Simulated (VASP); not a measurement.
# CoO (R-3m) in VASP: relaxation of shape and atoms at fixed volume with PBE+U

Aim: the relaxation of shape and atoms at fixed volume of CoO with PBE+U.

All numbers are computed with VASP 6.6.1; they aren't measurements. Logs are shortened: lines on timing, memory, paths and dates and some standing lists are left out, and cuts for length are marked.

### 1 The cell of the first run

Symmetry: R-3m, No. 166, trigonal system. Conventional cell: a = 3.055 Å, b = 3.055 Å, c = 7.404 Å, α = 90.00°, β = 90.00°, γ = 120.00°. Co (site symmetry -3m) has 6 O at 2.15 Å within 2.8 Å. O (site symmetry -3m) has 6 Co at 2.15 Å within 2.8 Å.

### 2 Relaxation of shape and atoms at fixed volume, PBE+U, collinear spin, antiferromagnetic start (9.97 Å³/atom)

INCAR reads:

```
ALGO = Normal ; EDIFF = 1E-7
EDIFFG = -0.01 ; ENCUT = 600
GGA = PE ; GGA_COMPAT = F
IBRION = 2 ; ISIF = 4
ISMEAR = 0 ; ISPIN = 2
LASPH = T ; LCHARG = F
LDAU = T ; LDAUJ = 0 0
LDAUL = 2 -1 ; LDAUPRINT = 1
LDAUTYPE = 2 ; LDAUU = 3.3 0
LMAXMIX = 4 ; LORBIT = 11
LREAL = F ; LWAVE = F
MAGMOM = 2.8 -2.8 0 0 ; NELM = 200
NELMIN = 4 ; NSW = 60
PREC = Accurate ; SIGMA = 0.05
```

KPOINTS reads:

```
k-points
0
Gamma
  10 10 10
```

POSCAR reads:

```
CoO
1.0
   -2.1297675892     -2.1297675892      4.2898748947
   -4.2898748947     -2.1297675892      2.1297675892
   -2.1297675892     -4.2898748947      2.1297675892
Co O
2 2
Direct
    0.0000000000      0.0000000000      0.0000000000
    0.5000000000      0.5000000000      0.5000000000
    1.2499999988     -0.7500000012     -0.7500000012
    1.7500000012     -0.2499999988     -0.2499999988
```

Potentials or basis: VASP PAW PBE potentials, release 64 (Co, O).

The run is started by

```console
> cat potpaw_PBE.64/Co/POTCAR potpaw_PBE.64/O/POTCAR > POTCAR
> mpirun -np 1 vasp_std > vasp.out
```

OUTCAR:

```text
EDIFF = 1E-7
   EDIFFG = -0.01
   ENCUT = 600
   GGA = PE
   IBRION = 2
   ISIF = 4
   ISMEAR = 0
   ISPIN = 2
   LASPH = T
   LORBIT = 11
   LREAL = F
   NELM = 200
   NELMIN = 4
   NSW = 60
   PREC = Accurate

 ion  position               nearest neighbor table
   1  0.000  0.000  0.000-   4 2.15   3 2.15   4 2.15   3 2.15   3 2.15   4 2.15   2 3.03   2 3.03
                             2 3.03   2 3.03   2 3.03   2 3.03
   2  0.500  0.500  0.500-   3 2.15   3 2.15   4 2.15   4 2.15   3 2.15   4 2.15   1 3.03   1 3.03
                             1 3.03   1 3.03   1 3.03   1 3.03
   3  0.250  0.250  0.250-   2 2.15   2 2.15   2 2.15   1 2.15   1 2.15   1 2.15
   4  0.750  0.750  0.750-   2 2.15   2 2.15   2 2.15   1 2.15   1 2.15   1 2.15

  LATTYP: Found a trigonal (rhomboedric) cell.
 ALAT       =     5.2416454077
 COS(alpha) =     0.8301696223

  Lattice vectors:

 A1 = (  -2.1297675892,  -2.1297675892,   4.2898748947)
 A2 = (  -4.2898748947,  -2.1297675892,   2.1297675892)
 A3 = (  -2.1297675892,  -4.2898748947,   2.1297675892)

Analysis of symmetry for initial positions (statically):
=====================================================================
 Subroutine PRICEL returns following result:

  LATTYP: Found a trigonal (rhomboedric) cell.
 ALAT       =     3.0334375600
 COS(alpha) =     0.4929152713
[... 12 lines left out ...]
 Subroutine GETGRP returns: Found 12 space group operations
 (whereof 12 operations were pure point group operations)
 out of a pool of 12 trial point group operations.

The static configuration has the point symmetry D_3d.

Analysis of symmetry for dynamics (positions and initial velocities):
=====================================================================
 Subroutine PRICEL returns following result:

  LATTYP: Found a trigonal (rhomboedric) cell.
 ALAT       =     3.0334375600
 COS(alpha) =     0.4929152713
[... 12 lines left out ...]
 Subroutine GETGRP returns: Found 12 space group operations
 (whereof 12 operations were pure point group operations)
 out of a pool of 12 trial point group operations.

The dynamic configuration has the point symmetry D_3d.

Analysis of structural, dynamic, and magnetic symmetry:
=====================================================================
 Subroutine PRICEL returns following result:

  LATTYP: Found a trigonal (rhomboedric) cell.
 ALAT       =     3.0334375600
 COS(alpha) =     0.4929152713
[... 12 lines left out ...]
 Subroutine GETGRP returns: Found 12 space group operations
 (whereof 12 operations were pure point group operations)
 out of a pool of 12 trial point group operations.

The overall configuration has the point symmetry D_3d.

 Subroutine INISYM returns: Found 12 space group operations
 (whereof 12 operations are pure point group operations),
 and found     2 'primitive' translations

----------------------------------------------------------------------------------------

                                     Primitive cell

  volume of cell :      19.9460

  direct lattice vectors                    reciprocal lattice vectors
    -2.144937447  0.015169858  2.144937447    -0.232291411  0.230648553  0.232291411
    -2.144937447 -2.144937447 -0.015169858    -0.232291411 -0.232291411 -0.230648553
     0.015169858 -2.144937447  2.144937447     0.230648553 -0.232291411  0.232291411

  length of vectors
     3.033437560  3.033437560  3.033437560     0.401394264  0.401394264  0.401394264

  position of ions in fractional coordinates (direct lattice)
     0.000000000  0.000000000  0.000000000
     0.499999998  0.499999998  0.499999998

  ion indices of the primitive-cell ions
   primitive index   ion index
                 1           1
                 2           3

----------------------------------------------------------------------------------------

 KPOINTS: k-points

[... 80 lines left out ...]
   EMIN   =  10.00;   EMAX   =-10.00  energy-range for DOS
   EFERMI =   0.00;   METHOD = LEGACY
   ISMEAR =     0;   SIGMA  =   0.05  broadening in eV -4-tet -1-fermi 0-gaus
   EFERMI_NEDOS =   21; number of points for ismear=-14 and -15
   IALGO  =     38    algorithm
   IMIX   =      4    mixing-type and parameters
     AMIX     =   0.40;   BMIX     =  1.00
     AMIX_MAG =   1.60;   BMIX_MAG =  1.00
  volume/ion in A,a.u.               =       9.97        67.30
  Fermi-wavevector in a.u.,A,eV,Ry     =   1.488743  2.813316 30.155339  2.216355
  Thomas-Fermi vector in A             =   2.601739
   LORBIT       =     11    0 simple, 1 ext, 2 COOP (PROOUT), +10 PAW based schemes
 LDA+U is selected, type is set to LDAUTYPE =  2
   angular momentum for each species LDAUL =     2   -1
   U (eV)           for each species LDAUU =   3.3  0.0
   J (eV)           for each species LDAUJ =   0.0  0.0
   GGA     = PE    functional components
   LHFCALC =     F    Hartree Fock is set to
   AEXX    =    0.0000 exact exchange contribution
   IVDW    =     0    specifies the selected vdW correction
   LEPSILON=     F    determine dielectric tensor
   LRPA    =     F    only Hartree local field effects (RPA)
 conjugate gradient relaxation of ions
 spin polarized calculation
 Gauss-broadening in eV      SIGMA  =   0.05
  energy-cutoff  :      600.00
  volume of cell :       39.89
 maximum number of plane-waves:      1351
 NGX is ok and might be reduce to    42

--------------------------------------- Ionic step        1  -------------------------------------------

 number of electron      29.9999998 magnetization       0.0000000

 Free energy of the ion-electron system (eV)
  ---------------------------------------------------
  ext. energy  EPLUGINS =         0.00000000
  ---------------------------------------------------
  free energy    TOTEN  =       -22.84389086 eV

  energy without entropy =      -22.83233007  energy(sigma->0) =      -22.83811046

------------------------ aborting loop because EDIFF is reached ----------------------------------------

  FORCE on cell =-STRESS in cart. coord.  units (eV):
  Direction    XX          YY          ZZ          XY          YZ          ZX
  --------------------------------------------------------------------------------------
  -------------------------------------------------------------------------------------
  Total       -1.6653089     -1.6653089     -1.6653089      0.6959415     -0.6959415     -0.6959415
  in kB      -66.8834380    -66.8834380    -66.8834380     27.9509464    -27.9509464    -27.9509464
  external PRESSURE =     -66.8834380 kB  Pullay stress =       0.0000000 kB
[... 95 lines left out ...]
  FREE ENERGIE OF THE ION-ELECTRON SYSTEM (eV)
  ---------------------------------------------------
  free  energy   TOTEN  =       -22.8965545214 eV

  energy  without entropy=      -22.8885812226  energy(sigma->0) =      -22.89256787

atom =   1  type =  1  l = 2

 onsite density matrix

spin component  1

  0.9672  0.0002 -0.0015  0.0002  0.0000
  0.0002  0.9672 -0.0007 -0.0002  0.0013
 -0.0015 -0.0007  0.9988 -0.0007 -0.0000
  0.0002 -0.0002 -0.0007  0.9672 -0.0013
  0.0000  0.0013 -0.0000 -0.0013  0.9988

spin component  2

  0.6433 -0.1528  0.0419 -0.1528 -0.0000
 -0.1528  0.6433  0.0209  0.1528 -0.0363
  0.0419  0.0209  0.1557  0.0209 -0.0000
 -0.1528  0.1528  0.0209  0.6433  0.0363
 -0.0000 -0.0363 -0.0000  0.0363  0.1557

 occupancies and eigenvectors

  o =  0.1480  v =  0.0000  0.0000  0.0000  0.0000  0.0000  0.1207  0.0535 -0.9869  0.0671 -0.0641      0.0000  0.0000  0.0000  0.0000  0.0000  0.0000  0.0000  0.0000  0.0000  0.0000
  o =  0.1480  v =  0.0000  0.0000  0.0000  0.0000  0.0000  0.0078  0.1084 -0.0641 -0.1006  0.9869      0.0000  0.0000  0.0000  0.0000  0.0000  0.0000  0.0000  0.0000  0.0000  0.0000
  o =  0.4982  v =  0.0000  0.0000  0.0000  0.0000  0.0000 -0.0000 -0.6993 -0.0000  0.6993  0.1481      0.0000  0.0000  0.0000  0.0000  0.0000  0.0000  0.0000  0.0000  0.0000  0.0000
  o =  0.4982  v =  0.0000  0.0000  0.0000  0.0000  0.0000  0.8075  0.4037  0.1481  0.4037 -0.0000      0.0000  0.0000  0.0000  0.0000  0.0000  0.0000  0.0000  0.0000  0.0000  0.0000
  o =  0.9490  v =  0.0000  0.0000  0.0000  0.0000  0.0000 -0.5774  0.5774 -0.0000  0.5774 -0.0000      0.0000  0.0000  0.0000  0.0000  0.0000  0.0000  0.0000  0.0000  0.0000  0.0000
  o =  0.9667  v = -0.5774  0.5774 -0.0000  0.5774 -0.0000  0.0000  0.0000  0.0000  0.0000  0.0000      0.0000  0.0000  0.0000  0.0000  0.0000  0.0000  0.0000  0.0000  0.0000  0.0000
  o =  0.9673  v =  0.8145  0.3785  0.0569  0.4360  0.0023  0.0000  0.0000  0.0000  0.0000  0.0000      0.0000  0.0000  0.0000  0.0000  0.0000  0.0000  0.0000  0.0000  0.0000  0.0000
  o =  0.9673  v = -0.0332 -0.7220 -0.0023  0.6888  0.0569  0.0000  0.0000  0.0000  0.0000  0.0000      0.0000  0.0000  0.0000  0.0000  0.0000  0.0000  0.0000  0.0000  0.0000  0.0000
  o =  0.9989  v =  0.0386 -0.0032 -0.8281  0.0418 -0.5577  0.0000  0.0000  0.0000  0.0000  0.0000      0.0000  0.0000  0.0000  0.0000  0.0000  0.0000  0.0000  0.0000  0.0000  0.0000
  o =  0.9989  v = -0.0260 -0.0464  0.5577  0.0204 -0.8281  0.0000  0.0000  0.0000  0.0000  0.0000      0.0000  0.0000  0.0000  0.0000  0.0000  0.0000  0.0000  0.0000  0.0000  0.0000

atom =   2  type =  1  l = 2

 onsite density matrix

spin component  1

  0.6433 -0.1528  0.0419 -0.1528 -0.0000
 -0.1528  0.6433  0.0209  0.1528 -0.0363
  0.0419  0.0209  0.1557  0.0209 -0.0000
 -0.1528  0.1528  0.0209  0.6433  0.0363
 -0.0000 -0.0363 -0.0000  0.0363  0.1557

spin component  2

  0.9672  0.0002 -0.0015  0.0002 -0.0000
  0.0002  0.9672 -0.0007 -0.0002  0.0013
 -0.0015 -0.0007  0.9988 -0.0007 -0.0000
  0.0002 -0.0002 -0.0007  0.9672 -0.0013
 -0.0000  0.0013 -0.0000 -0.0013  0.9988

 occupancies and eigenvectors

  o =  0.1480  v =  0.1196  0.0444 -0.9782  0.0752 -0.1453  0.0000  0.0000  0.0000  0.0000  0.0000      0.0000  0.0000  0.0000  0.0000  0.0000  0.0000  0.0000  0.0000  0.0000  0.0000
  o =  0.1480  v =  0.0178  0.1125 -0.1453 -0.0947  0.9782  0.0000  0.0000  0.0000  0.0000  0.0000      0.0000  0.0000  0.0000  0.0000  0.0000  0.0000  0.0000  0.0000  0.0000  0.0000
  o =  0.4982  v =  0.1204  0.7517  0.0221 -0.6313 -0.1465  0.0000  0.0000  0.0000  0.0000  0.0000      0.0000  0.0000  0.0000  0.0000  0.0000  0.0000  0.0000  0.0000  0.0000  0.0000
  o =  0.4982  v =  0.7985  0.2950  0.1465  0.5035  0.0221  0.0000  0.0000  0.0000  0.0000  0.0000      0.0000  0.0000  0.0000  0.0000  0.0000  0.0000  0.0000  0.0000  0.0000  0.0000
  o =  0.9490  v = -0.5774  0.5774 -0.0000  0.5774  0.0000  0.0000  0.0000  0.0000  0.0000  0.0000      0.0000  0.0000  0.0000  0.0000  0.0000  0.0000  0.0000  0.0000  0.0000  0.0000
  o =  0.9667  v =  0.0000  0.0000  0.0000  0.0000  0.0000  0.5774 -0.5774  0.0000 -0.5774  0.0000      0.0000  0.0000  0.0000  0.0000  0.0000  0.0000  0.0000  0.0000  0.0000  0.0000
  o =  0.9673  v =  0.0000  0.0000  0.0000  0.0000  0.0000  0.7342  0.0603  0.0513  0.6739  0.0248      0.0000  0.0000  0.0000  0.0000  0.0000  0.0000  0.0000  0.0000  0.0000  0.0000
  o =  0.9673  v =  0.0000  0.0000  0.0000  0.0000  0.0000  0.3543  0.8129  0.0248 -0.4587 -0.0513      0.0000  0.0000  0.0000  0.0000  0.0000  0.0000  0.0000  0.0000  0.0000  0.0000
  o =  0.9989  v =  0.0000  0.0000  0.0000  0.0000  0.0000 -0.0458 -0.0160  0.9835 -0.0298  0.1717      0.0000  0.0000  0.0000  0.0000  0.0000  0.0000  0.0000  0.0000  0.0000  0.0000
  o =  0.9989  v =  0.0000  0.0000  0.0000  0.0000  0.0000  0.0080  0.0437 -0.1717 -0.0357  0.9835      0.0000  0.0000  0.0000  0.0000  0.0000  0.0000  0.0000  0.0000  0.0000  0.0000

--------------------------------------- Ionic step        4  -------------------------------------------

 number of electron      29.9999993 magnetization       0.0000000

 Free energy of the ion-electron system (eV)
  ---------------------------------------------------
  ext. energy  EPLUGINS =         0.00000000
  ---------------------------------------------------
  free energy    TOTEN  =       -22.89693293 eV

  energy without entropy =      -22.88878822  energy(sigma->0) =      -22.89286058

 E-fermi :   7.1619     XC(G=0): -12.2086

 val. band max:        7.1618820864   @ k =   0.2000   0.1000  -0.0000
 cond. band min:       7.1626572809   @ k =  -0.1000   0.4000   0.1000
 fundamental gap:      0.0007751945
 Fermi energy:         7.1619316422

 spin component 1

 k-point     1 :       0.0000    0.0000    0.0000
  band No.  band energies     occupation
      1     -12.0617      1.00000
      2     -10.9980      1.00000
      3      -0.4050      1.00000
      4       1.3964      1.00000
      5       1.3965      1.00000
      6       2.9017      1.00000
[... 1082 lines left out ...]
  FREE ENERGIE OF THE ION-ELECTRON SYSTEM (eV)
  ---------------------------------------------------
  free  energy   TOTEN  =       -22.8969329337 eV

  energy  without entropy=      -22.8887882171  energy(sigma->0) =      -22.89286058

 reached required accuracy - stopping structural energy minimisation

 total charge

# of ion       s       p       d       tot
------------------------------------------
    1        0.293   0.341   7.118   7.751
    2        0.293   0.341   7.118   7.751
    3        1.552   3.426   0.000   4.978
    4        1.552   3.426   0.000   4.978
--------------------------------------------------
tot          3.691   7.533  14.235  25.459

 magnetization (x)

# of ion       s       p       d       tot
------------------------------------------
    1        0.005  -0.001   2.657   2.660
    2       -0.005   0.001  -2.657  -2.660
    3        0.000   0.000   0.000   0.000
    4        0.000   0.000   0.000   0.000
--------------------------------------------------
tot          0.000   0.000   0.000   0.000
```

Wall time 15 min (1 thread of Intel Xeon 6975P-C (Granite Rapids), shared host); peak memory 0.44 GiB.

What came out:

- Free energy: -22.8969 eV
- Energy gained by relaxing: 13.3 meV/atom
- Ionic steps: 4
- Pressure after relaxing: -7.5 GPa
- Band gap on the k mesh: zero (filled and empty bands overlap)
- Net moment: 0.00 μB per cell
- Site moments: Co +2.66, -2.66; O +0.00 μB
- Valence electrons inside the program's atomic spheres: Co 7.75; O 4.98

The path:
```csv
step,energy change (eV),largest force (eV/Å),pressure (GPa),volume (Å³)
1,0.0000,0.0000,-6.69,39.89
2,-0.0295,0.0000,-6.89,39.89
3,-0.0527,0.0000,-7.56,39.89
4,-0.0530,0.0000,-7.46,39.89
```

Final structure:
```
CELL_PARAMETERS angstrom
-2.28880 -2.28880 4.39711
-4.39711 -2.28880 2.28880
-2.28880 -4.39711 2.28880
ATOMIC_POSITIONS crystal
Co 0.00000 0.00000 0.00000
Co 0.50000 0.50000 0.50000
O 0.25000 0.25000 0.25000
O 0.75000 0.75000 0.75000
```

Eigenvalues of the final occupation matrices:
| site | spin | trace | eigenvalues |
| --- | --- | --- | --- |
| site 1 d | 1 | 4.90 | 0.97 0.97 0.97 1.00 1.00 |
| site 1 d | 2 | 2.24 | 0.15 0.15 0.50 0.50 0.95 |
| site 2 d | 1 | 2.24 | 0.15 0.15 0.50 0.50 0.95 |
| site 2 d | 2 | 4.90 | 0.97 0.97 0.97 1.00 1.00 |

The state reached can hang on the start; a lower one may exist.
